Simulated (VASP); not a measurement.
Si (a cell with a defect): single point with PBEsol

Si (a cell with a defect):

```
Si
1.0
     0.00000    5.43000    5.43000
     5.43000    0.00000    5.43000
     5.43000    5.43000    0.00000
Si
17
Cartesian
  -0.0016 0.0350 0.0332
  1.3287 1.4324 1.4306
  2.7275 2.7645 0.0015
  4.1031 4.0734 1.3607
  2.7275 0.0034 2.7626
  4.1032 1.3625 4.0715
  5.4482 2.6835 2.6817
  6.7848 4.0425 4.0406
  0.0756 2.8095 2.8077
  1.4314 4.1315 4.1298
  2.7718 5.4521 2.6962
  4.1476 6.8391 4.0498
  2.7718 2.6979 5.4504
  4.1476 4.0516 6.8373
  5.4994 5.4209 5.4190
  6.8318 6.7768 6.7751
  2.8008 5.5362 5.5343
```

* Program: VASP 6.6.1
* Task: single point
* Functional: PBEsol
* Potentials or basis: VASP PAW PBE potentials, release 64 (Si)
* Cutoff: 400 eV
* k mesh: 2 × 2 × 2
* Occupations: gaussian, width 0.05 eV
* Spin: no spin polarisation
* Dipole correction: no
* Further INCAR settings: ALGO = Normal; EDIFF = 1e-06; NBANDS = 48

```json
{
  "Pressure": "3.4 GPa",
  "Largest force": "0.109 eV/Å",
  "Band gap on the k mesh": "zero (bands 34 and 35 overlap by 0.22 eV)"
}
```

Forces in eV/Å, atoms in the order of the input:
```
Si   0.011 -0.002 -0.002
Si   0.043 -0.017 -0.017
Si   0.014  0.007  0.009
Si   0.008  0.013  0.011
Si   0.014  0.009  0.007
Si   0.008  0.011  0.013
Si   0.006  0.030  0.030
Si   0.018  0.022  0.022
Si  -0.018 -0.040 -0.040
Si  -0.047 -0.045 -0.045
Si  -0.006  0.004  0.010
Si  -0.007  0.008  0.020
Si  -0.006  0.010  0.004
Si  -0.007  0.020  0.008
Si   0.017  0.017  0.017
Si  -0.001  0.022  0.022
Si  -0.045 -0.070 -0.070
```

Stress tensor (GPa, compression positive):
```
 3.40 -0.01 -0.01
-0.01  3.42 -0.05
-0.01 -0.05  3.42
```

Levels at points of the mesh, in eV from the Fermi level:
```
           k point  band 31  band 32  band 33  band 34  band 35  band 36  band 37  band 38
(0.00, 0.00, 0.00)    -0.78    -0.75    -0.74    -0.30    -0.20    -0.18     0.04     0.06
(0.50, 0.00, 0.00)    -1.42    -1.37    -1.33    -0.30     0.47     0.62     0.84     0.87
(0.00, 0.50, 0.00)    -1.40    -1.37    -1.32    -0.30     0.44     0.61     0.85     0.89
(0.00, 0.00, 0.50)    -1.40    -1.37    -1.32    -0.30     0.44     0.61     0.85     0.89
(0.50, 0.50, 0.50)    -1.48    -1.34    -1.33    -0.33     0.46     0.49     0.94     0.95
(0.50, 0.50, 0.00)    -1.94    -1.80    -0.95     0.02     0.70     1.04     1.10     1.17
(0.00, 0.50, 0.50)    -1.94    -1.80    -0.93     0.02     0.69     1.05     1.09     1.18
(0.50, 0.00, 0.50)    -1.94    -1.80    -0.95     0.02     0.70     1.04     1.10     1.17
```

Wall time 2.8 min on 1 thread of Intel Xeon 8481C, on a shared host, peak memory 0.34 GiB.

Caveat: the k points lie up to 0.50 Å⁻¹ apart; the PAW data sets were made with another functional, which shifts forces and pressure a little.
